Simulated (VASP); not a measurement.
# Si (P6_3/mmc) in VASP: relaxation of cell and atoms with r2SCAN

Aim: the relaxation of cell and atoms of Si with r2SCAN.

Program: VASP 6.6.1. These are calculated values, not measurements. Logs are shortened: lines on timing, memory, paths and dates and some standing lists are left out, and cuts for length are marked.

## 1. The cell of the first run

Symmetry: P6_3/mmc, No. 194, hexagonal system. Conventional cell: a = 3.820 Å, b = 3.820 Å, c = 6.320 Å, α = 90.00°, β = 90.00°, γ = 120.00°. Within 3.1 Å of Si (site symmetry 3m) lie 4 Si at 2.34 to 2.36 Å.

This isn't the form of Si at room conditions, which is diamond.

## 2. Relaxation of cell and atoms, r2SCAN

Contents of POSCAR:

```
Si
1.0
    3.8200000000      0.0000000000      0.0000000000
   -1.9100000000      3.3082170425      0.0000000000
    0.0000000000      0.0000000000      6.3200000000
Si
4
Direct
    0.3333333333      0.6666666667      0.0000000000
    0.6666666667      0.3333333333      0.5000000000
    0.3333333333      0.6666666667      0.3740000000
    0.6666666667      0.3333333333      0.8740000000
```

Contents of INCAR.step1:

```
SYSTEM = Si
PREC = Accurate
ENCUT = 550
ISMEAR = 0
SIGMA = 0.02
LREAL = .FALSE.
LASPH = .TRUE.
NELM = 120
GGA = PE
ALGO = Normal
EDIFF = 1E-5
LWAVE = .TRUE.
LCHARG = .FALSE.
GGA_COMPAT = .FALSE.
IBRION = 2
ISIF = 3
EDIFFG = -0.005
NELMIN = 4
NSW = 100
```

Contents of INCAR.step2:

```
SYSTEM = Si
PREC = Accurate
ENCUT = 550
EDIFF = 1E-7
ISMEAR = 0
SIGMA = 0.02
LREAL = .FALSE.
LASPH = .TRUE.
NELM = 120
ALGO = Normal
ISIF = 3
LWAVE = .FALSE.
LCHARG = .FALSE.
METAGGA = R2SCAN
LMIXTAU = .TRUE.
IBRION = 2
NSW = 100
EDIFFG = -0.002
ISTART = 1
GGA_COMPAT = .FALSE.
NELMIN = 4
```

Contents of KPOINTS:

```
Automatic mesh
0
G
  12 12 6
  0 0 0
```

Potentials or basis: VASP PAW PBE potentials, release 64 (Si).

The run is started by

```bash
cat potpaw_PBE.64/Si/POTCAR > POTCAR
cp INCAR.step1 INCAR
mpirun -np 1 vasp_std > vasp.out
cp INCAR.step2 INCAR
mpirun -np 1 vasp_std > vasp.out
```

OUTCAR:

```text
SYSTEM = Si
   PREC = Accurate
   ENCUT = 550
   EDIFF = 1E-7
   ISMEAR = 0
   LREAL = .FALSE.
   LASPH = .TRUE.
   NELM = 120
   ISIF = 3
   METAGGA = R2SCAN
   IBRION = 2
   NSW = 100
   EDIFFG = -0.002
   ISTART = 1
   NELMIN = 4

 ion  position               nearest neighbor table
   1  0.333  0.667  0.000-   4 2.34   4 2.34   4 2.34   3 2.36
   2  0.667  0.333  0.500-   3 2.34   3 2.34   3 2.34   4 2.36
   3  0.333  0.667  0.374-   2 2.34   2 2.34   2 2.34   1 2.36
   4  0.667  0.333  0.874-   1 2.34   1 2.34   1 2.34   2 2.36

  LATTYP: Found a hexagonal cell.
 ALAT       =     3.8200000000
 C/A-ratio  =     1.6544502618

  Lattice vectors:

 A1 = (   3.8200000000,   0.0000000000,   0.0000000000)
 A2 = (  -1.9100000000,   3.3082170425,   0.0000000000)
 A3 = (   0.0000000000,   0.0000000000,   6.3200000000)

Analysis of symmetry for initial positions (statically):
=====================================================================
 Subroutine PRICEL returns:
 Original cell was already a primitive cell.

 Routine SETGRP: Setting up the symmetry group for a
 hexagonal supercell.

 Subroutine GETGRP returns: Found 24 space group operations
 (whereof  6 operations were pure point group operations)
 out of a pool of 24 trial point group operations.

The static configuration has the point symmetry C_3v.
 The point group associated with its full space group is D_6h.

Analysis of symmetry for dynamics (positions and initial velocities):
=====================================================================
 Subroutine PRICEL returns:
 Original cell was already a primitive cell.

 Routine SETGRP: Setting up the symmetry group for a
 hexagonal supercell.

 Subroutine GETGRP returns: Found 24 space group operations
 (whereof  6 operations were pure point group operations)
 out of a pool of 24 trial point group operations.

The dynamic configuration has the point symmetry C_3v.
 The point group associated with its full space group is D_6h.

 Subroutine INISYM returns: Found 24 space group operations
 (whereof  6 operations are pure point group operations),
 and found     1 'primitive' translations

----------------------------------------------------------------------------------------

                                     Primitive cell

  volume of cell :      79.8683

  direct lattice vectors                    reciprocal lattice vectors
     3.820000000  0.000000000  0.000000000     0.261780105  0.151138814  0.000000000
    -1.910000000  3.308217042  0.000000000     0.000000000  0.302277628  0.000000000
     0.000000000  0.000000000  6.320000000     0.000000000  0.000000000  0.158227848

  length of vectors
     3.820000000  3.820000000  6.320000000     0.302277628  0.302277628  0.158227848

  position of ions in fractional coordinates (direct lattice)
     0.333333333  0.666666667  0.000000000
     0.666666667  0.333333333  0.500000000
     0.333333333  0.666666667  0.374000000
     0.666666667  0.333333333  0.874000000

  ion indices of the primitive-cell ions
   primitive index   ion index
                 1           1
                 2           2
                 3           3
                 4           4

----------------------------------------------------------------------------------------

 KPOINTS: Automatic mesh

Automatic generation of k-mesh.
 Grid dimensions read from file:
 generate k-points for:   12   12    6

 Generating k-lattice:

  Cartesian coordinates                     Fractional coordinates (reciprocal lattice)
     0.021815009  0.012594901  0.000000000     0.083333333  0.000000000  0.000000000
     0.000000000  0.025189802  0.000000000     0.000000000  0.083333333  0.000000000
     0.000000000  0.000000000  0.026371308     0.000000000  0.000000000  0.166666667

  Length of vectors
     0.025189802  0.025189802  0.026371308

  Shift w.r.t. Gamma in fractional coordinates (k-lattice)
     0.000000000  0.000000000  0.000000000

 Subroutine IBZKPT returns following result:
 ===========================================

 Found     76 irreducible k-points:

 Following reciprocal coordinates:
            Coordinates               Weight
  0.000000  0.000000  0.000000      1.000000
  0.083333 -0.000000  0.000000      6.000000
  0.166667  0.000000  0.000000      6.000000
  0.250000  0.000000  0.000000      6.000000
  0.333333  0.000000  0.000000      6.000000
  0.416667  0.000000  0.000000      6.000000
[... 16 lines left out ...]
  0.250000  0.000000  0.166667     12.000000
  0.333333  0.000000  0.166667     12.000000
 [... further k-points ...]
   k-points           NKPTS =     76   k-points in BZ     NKDIM =     76   number of bands    NBANDS=     12
   number of dos      NEDOS =    301   number of ions     NIONS =      4
   total plane-waves  NPLWV =  43200
   dimension x,y,z NGX =    30 NGY =   30 NGZ =   48
   dimension x,y,z NGXF=    60 NGYF=   60 NGZF=   96
   ions per type =               4
   NGX,Y,Z   is equivalent  to a cutoff of  13.06, 13.06, 12.63 a.u.
   NGXF,Y,Z  is equivalent  to a cutoff of  26.11, 26.11, 25.25 a.u.
 SYSTEM =  Si
   PREC   = accura    normal or accurate (medium, high low for compatibility)
   ISTART =      1    job   : 0-new  1-cont  2-samecut
   ICHARG =      0    charge: 1-file 2-atom 10-const
   ISPIN  =      1    spin polarized calculation?
   LNONCOLLINEAR =      F non collinear calculations
   LSORBIT =      F    spin-orbit coupling
   LASPH  =      T    aspherical Exc in radial PAW
   ENCUT  =  550.0 eV  40.42 Ry    6.36 a.u.   7.30  7.30 12.09*2*pi/ulx,y,z
   NELM   =    120;   NELMIN=  4; NELMDL=  0     # of ELM steps
   EDIFF  = 0.1E-06   stopping-criterion for ELM
   LREAL  =      F    real-space projection
   EDIFFG = -.2E-02   stopping-criterion for IOM
   NSW    =    100    number of steps for IOM
   IBRION =      2    ionic relax: 0-MD 1-quasi-New 2-CG
   NFREE  =      1    steps in history (QN), initial steepest desc. (CG)
   ISIF   =      3    stress and relaxation
   ISYM   =      2    0-nonsym 1-usesym 2-fastsym
   POTIM  = 0.5000    time-step for ionic-motion
   TEBEG  =    0.0;   TEEND  =   0.0 temperature during run
   PSTRESS=    0.0 pullay stress
   NELECT =      16.0000    total number of electrons
   NUPDOWN=      -1.0000    fix difference up-down
   EMIN   =  10.00;   EMAX   =-10.00  energy-range for DOS
   EFERMI =   0.00;   METHOD = LEGACY
   ISMEAR =     0;   SIGMA  =   0.02  broadening in eV -4-tet -1-fermi 0-gaus
   EFERMI_NEDOS =   21; number of points for ismear=-14 and -15
   IALGO  =     38    algorithm
   IMIX   =      4    mixing-type and parameters
     AMIX     =   0.40;   BMIX     =  1.00
     AMIX_MAG =   1.60;   BMIX_MAG =  1.00
  volume/ion in A,a.u.               =      19.97       134.74
  Fermi-wavevector in a.u.,A,eV,Ry     =   0.957907  1.810182 12.484513  0.917586
  Thomas-Fermi vector in A             =   2.086967
   LORBIT       =      0    0 simple, 1 ext, 2 COOP (PROOUT), +10 PAW based schemes
   METAGGA = R2SCAN    functional components
   LHFCALC =     F    Hartree Fock is set to
   AEXX    =    0.0000 exact exchange contribution
   IVDW    =     0    specifies the selected vdW correction
   LEPSILON=     F    determine dielectric tensor
   LRPA    =     F    only Hartree local field effects (RPA)
 conjugate gradient relaxation of ions
 non-spin polarized calculation
 Gauss-broadening in eV      SIGMA  =   0.02
  energy-cutoff  :      550.00
  volume of cell :       79.87
 maximum number of plane-waves:      2364
 NGX is ok and might be reduce to    30

--------------------------------------- Ionic step        1  -------------------------------------------

 number of electron      16.0000000 magnetization

 Free energy of the ion-electron system (eV)
  ---------------------------------------------------
  ext. energy  EPLUGINS =         0.00000000
  ---------------------------------------------------
  free energy    TOTEN  =       -35.04698954 eV

  energy without entropy =      -35.04698954  energy(sigma->0) =      -35.04698954

------------------------ aborting loop because EDIFF is reached ----------------------------------------

  FORCE on cell =-STRESS in cart. coord.  units (eV):
  Direction    XX          YY          ZZ          XY          YZ          ZX
  --------------------------------------------------------------------------------------
  -------------------------------------------------------------------------------------
  Total        0.3630085      0.3630085      0.3689829      0.0000000     -0.0000000      0.0000000
  in kB        7.2820376      7.2820376      7.4018858      0.0000000     -0.0000000      0.0000000
  external PRESSURE =       7.3219870 kB  Pullay stress =       0.0000000 kB
[... 175 lines left out ...]
  energy  without entropy=      -35.0483214762  energy(sigma->0) =      -35.04832148

--------------------------------------- Ionic step        6  -------------------------------------------

 number of electron      16.0000000 magnetization

 Free energy of the ion-electron system (eV)
  ---------------------------------------------------
  ext. energy  EPLUGINS =         0.00000000
  ---------------------------------------------------
  free energy    TOTEN  =       -35.04832170 eV

  energy without entropy =      -35.04832170  energy(sigma->0) =      -35.04832170

 E-fermi :   6.0867     XC(G=0):  -9.8327

 val. band max:        5.9617554922   @ k =   0.0000   0.0000   0.0000
 cond. band min:       6.5799300061   @ k =   0.5000   0.0000   0.0000
 fundamental gap:      0.6181745139
 Fermi energy:         6.0866906271

 k-point     1 :       0.0000    0.0000    0.0000
  band No.  band energies     occupation
      1      -6.8164      2.00000
      2      -4.4197      2.00000
      3      -1.5713      2.00000
      4       4.3552      2.00000
      5       4.3552      2.00000
      6       5.5830      2.00000
      7       5.9618      2.00000
      8       5.9618      2.00000
      9       7.3453      0.00000
     10       8.1345      0.00000
     11       8.1345      0.00000
     12       8.5140      0.00000
[... 331 lines left out ...]
 k-point    24 :       0.3333    0.0000    0.1667
  band No.  band energies     occupation
      1      -5.4187      2.00000
      2      -3.4632      2.00000
      3      -1.3558      2.00000
      4       1.0492      2.00000
      5       1.1700      2.00000
      6       3.1020      2.00000
      7       4.0258      2.00000
      8       4.5321      2.00000
      9       6.8950      0.00000
     10       8.2392      0.00000
     11       8.7885      0.00000
     12       9.7625      0.00000

 [... further k-points ...]

------------------------ aborting loop because EDIFF is reached ----------------------------------------

  FORCE on cell =-STRESS in cart. coord.  units (eV):
  Direction    XX          YY          ZZ          XY          YZ          ZX
  --------------------------------------------------------------------------------------
  -------------------------------------------------------------------------------------
  Total        0.0007691      0.0007691      0.0010261      0.0000000     -0.0000000     -0.0000000
  in kB        0.0153152      0.0153152      0.0204333      0.0000000     -0.0000000     -0.0000000
  external PRESSURE =       0.0170212 kB  Pullay stress =       0.0000000 kB
[... 19 lines left out ...]
  FREE ENERGIE OF THE ION-ELECTRON SYSTEM (eV)
  ---------------------------------------------------
  free  energy   TOTEN  =       -35.0483216955 eV

  energy  without entropy=      -35.0483216955  energy(sigma->0) =      -35.04832170

 reached required accuracy - stopping structural energy minimisation
```

Run time: 29 min. Hardware: 1 thread of Intel Xeon 8259CL, shared host; peak memory 0.24 GiB.

Results:

```
Free energy                           : -35.0483 eV
Relaxed volume                        : 20.11 Å³/atom
Relaxed cell                          : a = 3.829 Å, b = 3.829 Å, c = 6.336 Å, α = 90.00°, β = 90.00°, γ = 120.00°
Space group after relaxing (to 0.1 Å) : P6_3/mmc (No. 194)
Energy gained by relaxing             : 0.3 meV/atom
Ionic steps                           : 6
Pressure after relaxing               : 0.0 GPa
Band gap on the k mesh                : 0.62 eV (least direct gap 1.38 eV)
```

The path:
```tsv
step	energy change (eV)	largest force (eV/Å)	pressure (GPa)	volume (Å³)
1	0.0000	0.0127	0.73	79.87
2	-0.0005	0.0093	-0.56	80.93
3	-0.0013	0.0003	0.00	80.45
4	-0.0013	0.0001	-0.01	80.47
5	-0.0013	0.0021	0.00	80.45
6	-0.0013	0.0017	0.00	80.46
```

Final structure:
```
CELL_PARAMETERS angstrom
3.82912 0.00000 0.00000
-1.91456 3.31611 0.00000
0.00000 0.00000 6.33631
ATOMIC_POSITIONS crystal
Si 0.33333 0.66667 0.00006
Si 0.66667 0.33333 0.50006
Si 0.33333 0.66667 0.37394
Si 0.66667 0.33333 0.87394
```

Levels at points of the mesh, in eV from the valence-band top:
```tsv
k point	band 4	band 5	band 6	band 7	band 8	band 9	band 10	band 11	band 12
(0.00, 0.00, 0.00)	-1.61	-1.61	-0.38	0.00	0.00	1.38	2.17	2.17	2.55
(0.50, 0.00, 0.00)	-6.23	-4.87	-3.23	-3.11	-1.53	0.62	2.65	3.23	3.35
(0.00, 0.00, 0.50)	-4.40	-0.98	-0.98	-0.98	-0.98	2.16	2.16	3.21	3.21
(0.50, 0.00, 0.50)	-7.57	-2.59	-2.59	-2.56	-2.56	1.15	1.15	1.90	1.90
```

Caveat: the PAW data sets were made with another functional, which shifts forces and pressure a little. A k mesh can miss the band edges.
